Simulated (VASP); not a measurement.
Runs of VASP 6.6.1 on SnO2. The structure is orthorhombic, space group Pmmm (No. 47). The conventional cell has a = 3.023 Å, b = 4.965 Å, c = 5.977 Å, α = 90.00°, β = 90.00°, γ = 90.00°. Within 2.7 Å of Sn (site symmetry mmm) lie 4 O at 2.02 Å. Within 2.7 Å of O (site symmetry mm2) lie 2 Sn at 2.02 Å and 1 O at 2.68 Å. 

```csv
task,level,cell,k mesh,cutoff (eV),smearing,gap on the mesh (eV),pressure (GPa),largest force (eV/Å)
single point,PBE,as given,5 × 4 × 3,520,fermi-dirac 0.03 eV,(a),0.8,0.09
single point,PBE,as given,9 × 6 × 5,520,gaussian 0.01 eV,1.29,0.8,0.09
electric field gradients,PBE,as given,9 × 6 × 5,520,fermi-dirac 0.05 eV,1.29,0.8,0.09
dielectric tensor,PBE,as given,9 × 6 × 5,520,gaussian 0.01 eV,1.29,-,-
relaxation of cell and atoms,PBEsol,relaxed,7 × 5 × 4,600,fermi-dirac 0.05 eV,1.76,0.0,-
```

Alike in all rows: potentials or basis VASP PAW PBE potentials, release 64 (Sn_d, O); no spin polarisation.

Task: Estimate the missing entries.

Result: (a) 1.33.

Caveats: spin-orbit coupling is left out, which moves the levels of the heavy elements; the PAW data sets were made with another functional, which shifts forces and pressure a little (at least some runs).

A k mesh can miss the band edges, and the runs leave out spin-orbit coupling on Sn.

Run times: 5 timed runs behind this (inputs of 3 atoms) took 14 s to 13 min of wall time each (median 44 s), on one MPI rank of Intel Xeon (Emerald Rapids) or Intel Xeon 6975P-C (Granite Rapids). For example: PBE single point (2 runs), 14 to 38 s each; PBEsol cell relaxation, 13 min. Launch command: `mpirun -np 1 vasp_std > vasp.out`. Each time covers all that its run computed. The hosts were shared, so the times are rough.
